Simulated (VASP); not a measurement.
# MgMnIn (P4/nmm) in VASP: single point with PBE

Aim: the single point of MgMnIn with PBE.

Program: VASP 6.6.1. These are calculated values, not measurements. Logs are shortened: lines on timing, memory, paths and dates and some standing lists are left out, and cuts for length are marked.

## 1. The cell of the first run

The structure is tetragonal, space group P4/nmm (No. 129). The conventional cell has a = 4.174 Å, b = 4.174 Å, c = 6.898 Å, α = 90.00°, β = 90.00°, γ = 90.00°. Within 3.1 Å of Mg (site symmetry 4mm) lie 4 Mn at 2.38 Å and 5 In at 2.92 to 3.02 Å. Mn (site symmetry -4m2) has 4 Mg at 2.38 Å and 4 In at 2.74 Å and 4 Mn at 2.95 Å within 3.1 Å. In (site symmetry 4mm) has 4 Mn at 2.74 Å and 5 Mg at 2.92 to 3.02 Å within 3.6 Å.

## 2. Single point, PBE

The input, POSCAR:

```
MgMnIn
1.0
    4.1736650000      0.0000000000      0.0000000000
    0.0000000000      4.1736650000      0.0000000000
    0.0000000000      0.0000000000      6.8981840000
Mg Mn In
2 2 2
Direct
    0.0000000000      0.5000000000      0.1650000000
    0.5000000000      0.0000000000      0.8350000000
    0.0000000000      0.0000000000      0.0000000000
    0.5000000000      0.5000000000      0.0000000000
    0.0000000000      0.5000000000      0.7420000000
    0.5000000000      0.0000000000      0.2580000000
```

The input, INCAR.step1:

```
SYSTEM = MgMnIn
ALGO     = Normal         ! electronic algorithm
EDIFF    = 1E-7           ! SCF threshold, eV
ENCUT    = 520            ! plane-wave cutoff, eV
GGA      = PE             ! functional
ISIF     = 2              ! what is computed and relaxed
ISMEAR   = -1             ! smearing method
LASPH    = .True.         ! aspherical terms in the spheres
LCHARG   = .True.         ! write CHGCAR
LMAXMIX  = 4              ! l up to which the mixer works
LREAL    = .False.        ! projectors in reciprocal space
LWAVE    = .False.        ! write WAVECAR
NBANDS   = 37             ! bands
NELM     = 60             ! most SCF steps
PREC     = Accurate       ! precision mode
SIGMA    = 0.1            ! smearing width, eV
```

The input, KPOINTS.step1:

```
k-points
0
Gamma
  8 8 5
  0 0 0
```

The input, INCAR.step2:

```
SYSTEM = MgMnIn
ALGO     = Normal         ! electronic algorithm
EDIFF    = 1E-7           ! SCF threshold, eV
ENCUT    = 520            ! plane-wave cutoff, eV
GGA      = PE             ! functional
ICHARG   = 11             ! starting density
ISIF     = 2              ! what is computed and relaxed
ISMEAR   = -5             ! smearing method
LASPH    = .True.         ! aspherical terms in the spheres
LCHARG   = .False.        ! write CHGCAR
LMAXMIX  = 4              ! l up to which the mixer works
LORBIT   = 11             ! projections on sites
LREAL    = .False.        ! projectors in reciprocal space
LWAVE    = .False.        ! write WAVECAR
NBANDS   = 37             ! bands
NEDOS    = 1001           ! points of the DOS
NELM     = 60             ! most SCF steps
PREC     = Accurate       ! precision mode
SIGMA    = 0.1            ! smearing width, eV
```

The input, KPOINTS.step2:

```
k-points
0
Gamma
  12 12 8
  0 0 0
```

Potentials or basis: VASP PAW PBE potentials, release 64 (Mg, Mn_pv, In_d).

Run with:

```bash
$ cat potpaw_PBE.64/Mg/POTCAR potpaw_PBE.64/Mn_pv/POTCAR potpaw_PBE.64/In_d/POTCAR > POTCAR
$ cp INCAR.step1 INCAR
$ cp KPOINTS.step1 KPOINTS
$ mpirun -np 1 vasp_std > vasp.out
$ cp INCAR.step2 INCAR
$ cp KPOINTS.step2 KPOINTS
$ mpirun -np 1 vasp_std > vasp.out
```

OUTCAR:

```text
SYSTEM = MgMnIn
   EDIFF = 1E-7
   ENCUT = 520
   GGA = PE
   ICHARG = 11
   ISIF = 2
   ISMEAR = -5
   LASPH = .True.
   LORBIT = 11
   LREAL = .False.
   NELM = 60
   PREC = Accurate

 ion  position               nearest neighbor table
   1  0.000  0.500  0.165-   3 2.38   4 2.38   3 2.38   4 2.38   5 2.92   6 3.02   6 3.02   6 3.02
                             6 3.02
   2  0.500  0.000  0.835-   3 2.38   4 2.38   4 2.38   3 2.38   6 2.92   5 3.02   5 3.02   5 3.02
                             5 3.02
   3  0.000  0.000  0.000-   1 2.38   2 2.38   1 2.38   2 2.38   5 2.74   5 2.74   6 2.74   6 2.74
                             4 2.95   4 2.95   4 2.95   4 2.95
   4  0.500  0.500  0.000-   1 2.38   2 2.38   2 2.38   1 2.38   5 2.74   6 2.74   6 2.74   5 2.74
                             3 2.95   3 2.95   3 2.95   3 2.95
   5  0.000  0.500  0.742-   3 2.74   4 2.74   3 2.74   4 2.74   1 2.92   2 3.02   2 3.02   2 3.02
                             2 3.02
   6  0.500  0.000  0.258-   3 2.74   4 2.74   4 2.74   3 2.74   2 2.92   1 3.02   1 3.02   1 3.02
                             1 3.02

  LATTYP: Found a simple tetragonal cell.
 ALAT       =     4.1736650000
 C/A-ratio  =     1.6527881370

  Lattice vectors:

 A1 = (   4.1736650000,   0.0000000000,   0.0000000000)
 A2 = (   0.0000000000,   4.1736650000,   0.0000000000)
 A3 = (   0.0000000000,   0.0000000000,   6.8981840000)

Analysis of symmetry for initial positions (statically):
=====================================================================
 Subroutine PRICEL returns:
 Original cell was already a primitive cell.

 Routine SETGRP: Setting up the symmetry group for a
 simple tetragonal supercell.

 Subroutine GETGRP returns: Found 16 space group operations
 (whereof  8 operations were pure point group operations)
 out of a pool of 16 trial point group operations.

The static configuration has the point symmetry D_2d.
 The point group associated with its full space group is D_4h.

Analysis of symmetry for dynamics (positions and initial velocities):
=====================================================================
 Subroutine PRICEL returns:
 Original cell was already a primitive cell.

 Routine SETGRP: Setting up the symmetry group for a
 simple tetragonal supercell.

 Subroutine GETGRP returns: Found 16 space group operations
 (whereof  8 operations were pure point group operations)
 out of a pool of 16 trial point group operations.

The dynamic configuration has the point symmetry D_2d.
 The point group associated with its full space group is D_4h.

 Subroutine INISYM returns: Found 16 space group operations
 (whereof  8 operations are pure point group operations),
 and found     1 'primitive' translations

----------------------------------------------------------------------------------------

                                     Primitive cell

  volume of cell :     120.1628

  direct lattice vectors                    reciprocal lattice vectors
     4.173665000  0.000000000  0.000000000     0.239597572  0.000000000  0.000000000
     0.000000000  4.173665000  0.000000000     0.000000000  0.239597572  0.000000000
     0.000000000  0.000000000  6.898184000     0.000000000  0.000000000  0.144965690

  length of vectors
     4.173665000  4.173665000  6.898184000     0.239597572  0.239597572  0.144965690

  position of ions in fractional coordinates (direct lattice)
     0.000000000  0.500000000  0.165000000
     0.500000000  0.000000000  0.835000000
     0.000000000  0.000000000  0.000000000
     0.500000000  0.500000000  0.000000000
     0.000000000  0.500000000  0.742000000
     0.500000000  0.000000000  0.258000000

  ion indices of the primitive-cell ions
   primitive index   ion index
                 1           1
                 2           2
                 3           3
                 4           4
                 5           5
                 6           6

----------------------------------------------------------------------------------------

 KPOINTS: k-points

Automatic generation of k-mesh.
 Grid dimensions read from file:
 generate k-points for:   12   12    8

 Generating k-lattice:

  Cartesian coordinates                     Fractional coordinates (reciprocal lattice)
     0.019966464  0.000000000  0.000000000     0.083333333  0.000000000  0.000000000
     0.000000000  0.019966464  0.000000000     0.000000000  0.083333333  0.000000000
     0.000000000  0.000000000  0.018120711     0.000000000  0.000000000  0.125000000

  Length of vectors
     0.019966464  0.019966464  0.018120711

  Shift w.r.t. Gamma in fractional coordinates (k-lattice)
     0.000000000  0.000000000  0.000000000

 TETIRR: Found   1728 inequivalent tetrahedra from     6912

 Subroutine IBZKPT returns following result:
 ===========================================

 Found    140 irreducible k-points:

 Following reciprocal coordinates:
            Coordinates               Weight
  0.000000  0.000000  0.000000      1.000000
  0.083333  0.000000  0.000000      4.000000
  0.166667  0.000000  0.000000      4.000000
  0.250000  0.000000  0.000000      4.000000
  0.333333  0.000000  0.000000      4.000000
  0.416667  0.000000  0.000000      4.000000
[... 16 lines left out ...]
  0.333333  0.333333  0.000000      4.000000
  0.416667  0.333333  0.000000      8.000000
 [... further k-points ...]
   k-points           NKPTS =    140   k-points in BZ     NKDIM =    140   number of bands    NBANDS=     37
   number of dos      NEDOS =   1001   number of ions     NIONS =      6
   total plane-waves  NPLWV =  55296
   dimension x,y,z NGX =    32 NGY =   32 NGZ =   54
   dimension x,y,z NGXF=    64 NGYF=   64 NGZF=  108
   ions per type =               2   2   2
   NGX,Y,Z   is equivalent  to a cutoff of  12.75, 12.75, 13.01 a.u.
   NGXF,Y,Z  is equivalent  to a cutoff of  25.49, 25.49, 26.03 a.u.
 SYSTEM =  MgMnIn
   PREC   = accura    normal or accurate (medium, high low for compatibility)
   ISTART =      0    job   : 0-new  1-cont  2-samecut
   ICHARG =     11    charge: 1-file 2-atom 10-const
   ISPIN  =      1    spin polarized calculation?
   LNONCOLLINEAR =      F non collinear calculations
   LSORBIT =      F    spin-orbit coupling
   LASPH  =      T    aspherical Exc in radial PAW
   ENCUT  =  520.0 eV  38.22 Ry    6.18 a.u.   7.76  7.76 12.83*2*pi/ulx,y,z
   NELM   =     60;   NELMIN=  2; NELMDL=  0     # of ELM steps
   EDIFF  = 0.1E-06   stopping-criterion for ELM
   LREAL  =      F    real-space projection
   EDIFFG = 0.1E-05   stopping-criterion for IOM
   NSW    =      0    number of steps for IOM
   IBRION =     -1    ionic relax: 0-MD 1-quasi-New 2-CG
   NFREE  =      0    steps in history (QN), initial steepest desc. (CG)
   ISIF   =      2    stress and relaxation
   ISYM   =      2    0-nonsym 1-usesym 2-fastsym
   POTIM  = 0.5000    time-step for ionic-motion
   TEBEG  =    0.0;   TEEND  =   0.0 temperature during run
   PSTRESS=    0.0 pullay stress
   NELECT =      56.0000    total number of electrons
   NUPDOWN=      -1.0000    fix difference up-down
   EMIN   =  10.00;   EMAX   =-10.00  energy-range for DOS
   EFERMI =   0.00;   METHOD = LEGACY
   ISMEAR =    -5;   SIGMA  =   0.10  broadening in eV -4-tet -1-fermi 0-gaus
   EFERMI_NEDOS =   21; number of points for ismear=-14 and -15
   IALGO  =     38    algorithm
   IMIX   =      4    mixing-type and parameters
     AMIX     =   0.40;   BMIX     =  1.00
     AMIX_MAG =   1.60;   BMIX_MAG =  1.00
  volume/ion in A,a.u.               =      20.03       135.15
  Fermi-wavevector in a.u.,A,eV,Ry     =   1.269251  2.398537 21.918961  1.610998
  Thomas-Fermi vector in A             =   2.402302
   LORBIT       =     11    0 simple, 1 ext, 2 COOP (PROOUT), +10 PAW based schemes
   GGA     = PE    functional components
   LHFCALC =     F    Hartree Fock is set to
   AEXX    =    0.0000 exact exchange contribution
   IVDW    =     0    specifies the selected vdW correction
   LEPSILON=     F    determine dielectric tensor
   LRPA    =     F    only Hartree local field effects (RPA)
 non-spin polarized calculation
 Fermi weights with tetrahedron method with Bloechl corrections
  energy-cutoff  :      520.00
  volume of cell :      120.16
 maximum number of plane-waves:      3260
 NGX is ok and might be reduce to    32

 number of electron      55.9999951 magnetization

 Free energy of the ion-electron system (eV)
  ---------------------------------------------------
  ext. energy  EPLUGINS =         0.00000000
  ---------------------------------------------------
  free energy    TOTEN  =       -21.21442227 eV

  energy without entropy =      -21.21442227  energy(sigma->0) =      -21.21442227

 E-fermi :   5.5392     XC(G=0):  -9.9977

 val. band max:        5.5939138782   @ k =   0.0000   0.0000   0.5000
 cond. band min:       5.5150563830   @ k =   0.3333   0.3333   0.0000
 fundamental gap:     -0.0788574952
 Fermi energy:         5.5392264852

 k-point     1 :       0.0000    0.0000    0.0000
  band No.  band energies     occupation
      1     -41.7532      2.00000
      2     -41.7393      2.00000
      3     -41.7212      2.00000
      4     -41.7212      2.00000
      5     -41.6544      2.00000
      6     -41.6544      2.00000
[... 29 lines left out ...]
     36      10.2308      0.00000
     37      10.5427      0.00000

 k-point     2 :       0.0833    0.0000    0.0000
  band No.  band energies     occupation
      1     -41.7529      2.00000
      2     -41.7395      2.00000
      3     -41.7201      2.00000
      4     -41.7201      2.00000
      5     -41.6557      2.00000
      6     -41.6556      2.00000
[... 872 lines left out ...]
 k-point    24 :       0.4167    0.3333    0.0000
  band No.  band energies     occupation
      1     -41.7465      2.00000
      2     -41.7447      2.00000
      3     -41.7268      2.00000
      4     -41.7182      2.00000
      5     -41.6595      2.00000
      6     -41.6508      2.00000
[... 29 lines left out ...]
     36       9.2931      0.00000
     37       9.6344      0.00000

 [... further k-points ...]

------------------------ aborting loop because EDIFF is reached ----------------------------------------

  FORCE on cell =-STRESS in cart. coord.  units (eV):
  Direction    XX          YY          ZZ          XY          YZ          ZX
  --------------------------------------------------------------------------------------
  -------------------------------------------------------------------------------------
  Total        7.7343626      7.7343626      6.4099890      0.0000000      0.0000000      0.0000000
  in kB      103.1252849    103.1252849     85.4668927      0.0000000      0.0000000      0.0000000
  external PRESSURE =      97.2391542 kB  Pullay stress =       0.0000000 kB

 VOLUME and BASIS-vectors are now :
 -----------------------------------------------------------------------------
  energy-cutoff  :      520.00
  volume of cell :      120.16
      direct lattice vectors                 reciprocal lattice vectors
     4.173665000  0.000000000  0.000000000     0.239597572  0.000000000  0.000000000
     0.000000000  4.173665000  0.000000000     0.000000000  0.239597572  0.000000000
     0.000000000  0.000000000  6.898184000     0.000000000  0.000000000  0.144965690

 POSITION                                       TOTAL-FORCE (eV/Angst)
 -----------------------------------------------------------------------------------
      0.00000      2.08683      1.13820        -0.000000     -0.000000      3.042579
      2.08683      0.00000      5.75998        -0.000000     -0.000000     -3.042579
      0.00000      0.00000      0.00000        -0.000000      0.000000      0.000000
      2.08683      2.08683      0.00000        -0.000000     -0.000000      0.000000
      0.00000      2.08683      5.11845         0.000000     -0.000000      0.076405
      2.08683      0.00000      1.77973        -0.000000      0.000000     -0.076405
 -----------------------------------------------------------------------------------
    total drift:                                0.000000     -0.000000     -0.000000

  FREE ENERGIE OF THE ION-ELECTRON SYSTEM (eV)
  ---------------------------------------------------
  free  energy   TOTEN  =       -21.2144222685 eV

  energy  without entropy=      -21.2144222685  energy(sigma->0) =      -21.21442227

 total charge

# of ion       s       p       d       tot
------------------------------------------
    1        0.268   0.208   0.049   0.525
    2        0.268   0.208   0.049   0.525
    3        0.328   6.261   5.312  11.902
    4        0.328   6.261   5.312  11.902
    5        0.895   0.714   9.862  11.472
    6        0.895   0.714   9.862  11.472
--------------------------------------------------
tot          2.983  14.367  30.447  47.797
```

Wall time 9.4 min (1 thread of Intel Xeon (Emerald Rapids), shared host); peak memory 0.63 GiB.

What came out:

```
Valence electrons inside the program's atomic spheres : Mg 0.53; Mn 11.90; In 11.47
```

Caveat: spin-orbit coupling is left out, which moves the levels of the heavy elements; the run has no spin polarisation.
